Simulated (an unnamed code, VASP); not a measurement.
Two plane-wave programs on TiGe4Pd2

```
Ti Ge Pd
1.0
     5.82725    0.00000    0.00000
    -2.91362    5.04655    0.00000
     0.00000    0.00000    4.51054
Ti Ge Pd
1 4 2
Direct
  0.00000 0.00000 0.00000
  0.63570 0.00000 0.00000
  0.00000 0.63570 0.00000
  0.36430 0.36430 0.00000
  0.00000 0.00000 0.50000
  0.33333 0.66667 0.00000
  0.66667 0.33333 0.00000
```

Alike in both runs: task relaxation of cell and atoms; functional PBE; k mesh 3 × 3 × 4; occupations gaussian, width 0.2 eV; no spin polarisation.

|  | VASP | unnamed code |
| --- | --- | --- |
| version | VASP 6.6.1 | unnamed code |
| potentials or method | VASP PAW PBE potentials, release 64 (Ti_sv, Ge_d, Pd), cutoff 600 eV | scalar-relativistic, plane waves, PAW |
| valence electrons in the cell | 88 | 104 |

The unnamed code gave:

| Item | Value |
| --- | --- |
| gap on the k mesh at the Fermi level, each at its own relaxed structure (eV) | none |
| relaxed volume (Å³/atom) | 32.06 |
| relaxed cell length with the largest relative difference (Å) | 4.949 |

Q: What did VASP give for the same quantities?

A: gap on the k mesh at the Fermi level, each at its own relaxed structure (eV): none; relaxed volume (Å³/atom): 32.12; relaxed cell length with the largest relative difference (Å): 4.970.

A gap of «none» marks a metal or a gap that the smearing closes. VASP's potentials hold 88 valence electrons a cell and the unnamed code's 104, so a difference there can come from the potentials and not from the codes.

The k mesh is coarse, so the values compare programs but aren't converged. Noted on VASP's run: the volume moved by over 15 %.

How long it took:

|  | VASP | unnamed code |
| --- | --- | --- |
| wall time | not given | 107 s |
| run on | 1 core | 1 thread |
| processor | AMD EPYC 7R13 (Zen 3) | Intel Xeon at 2.7 GHz |
| launch command | `mpirun -np 1 vasp_std > vasp.out` | `dft run input.yaml --threads 1 --pin off --max-ram 2560MiB --backend cpu --events-out ev --progress --plain --runs-dir out` |

Each time is that of a single run on a host shared with other jobs, which can slow it. The unnamed code's time covers its whole relaxation, of 11 steps. The unnamed code was a development build. These times show the scale of the cost.
